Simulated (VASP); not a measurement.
Here is a VASP 6.6.1 calculation.

The input INCAR:

```
SYSTEM = Al
PREC = Accurate ; ENCUT = 400
EDIFF = 1E-6 ; ISMEAR = -1
SIGMA = 0.15 ; LREAL = Auto
LASPH = .True. ; NELM = 120
ALGO = Normal ; ISIF = 2
LWAVE = .False. ; LCHARG = .True.
GGA = PS ; LELF = .True.
LVHAR = .True. ; NBANDS = 68
GGA_COMPAT = .False.
```

KPOINTS

```
regular mesh
0
Gamma
  1 1 1
  0 0 0
```

File POSCAR:

```
Al
1.0
    8.1000000000      0.0000000000      0.0000000000
    0.0000000000      8.1000000000      0.0000000000
    0.0000000000      0.0000000000      8.1000000000
Al
31
Direct
    0.4990000000      0.0000000000     -0.0010000000
    0.7500000000      0.2510000000     -0.0010000000
    1.0010000000      0.0000000000      0.5010000000
    0.0010000000      0.0000000000     -0.0010000000
    0.2500000000      0.2517555556     -0.0017555556
    0.4982444444      0.5000000000     -0.0017555556
    0.7500000000      0.7490000000     -0.0010000000
    0.2500000000      0.0000000000      0.2500000000
    0.4990000000      0.2510000000      0.2500000000
    0.7500000000      0.5000000000      0.2500000000
    0.4990000000      0.0000000000      0.5010000000
    0.7500000000      0.2510000000      0.5010000000
    0.7500000000      0.0000000000      0.7500000000
    0.0017555556      0.5000000000     -0.0017555556
    0.2500000000      0.7482444444     -0.0017555556
    0.0010000000      0.2510000000      0.2500000000
    0.2500000000      0.5000000000      0.2500000000
    0.4990000000      0.7490000000      0.2500000000
    0.2500000000      0.2517555556      0.5017555556
    0.4982444444      0.5000000000      0.5017555556
    0.7500000000      0.7490000000      0.5010000000
    0.2500000000      0.0000000000      0.7500000000
    0.4982444444      0.2517555556      0.7500000000
    0.7500000000      0.5000000000      0.7500000000
    0.0010000000      0.7490000000      0.2500000000
    0.0017555556      0.5000000000      0.5017555556
    0.2500000000      0.7482444444      0.5017555556
    0.0017555556      0.2517555556      0.7500000000
    0.2500000000      0.5000000000      0.7500000000
    0.4982444444      0.7482444444      0.7500000000
    0.0017555556      0.7482444444      0.7500000000
```

Potentials or basis: VASP PAW PBE potentials, release 64 (Al).

Launch:

```sh
$ cat potpaw_PBE.64/Al/POTCAR > POTCAR
$ mpirun -np 1 vasp_gam > vasp.out
```

(1) What does it give for the pressure?

(2) What does it give for the band gap on the k mesh?

Results:

(1) -4.1 GPa.

(2) zero (an odd number of electrons rules out a gap without spin polarisation).

Caveat: the k points lie up to 0.78 Å⁻¹ apart, too coarse for converged energies and pressures of a metal; the PAW data sets were made with another functional, which shifts forces and pressure a little.

Run time: the PBEsol single point behind this (31 atoms in its input) needed 56 s of wall time on one MPI rank of Intel Xeon 8481C. The host was shared with other jobs.
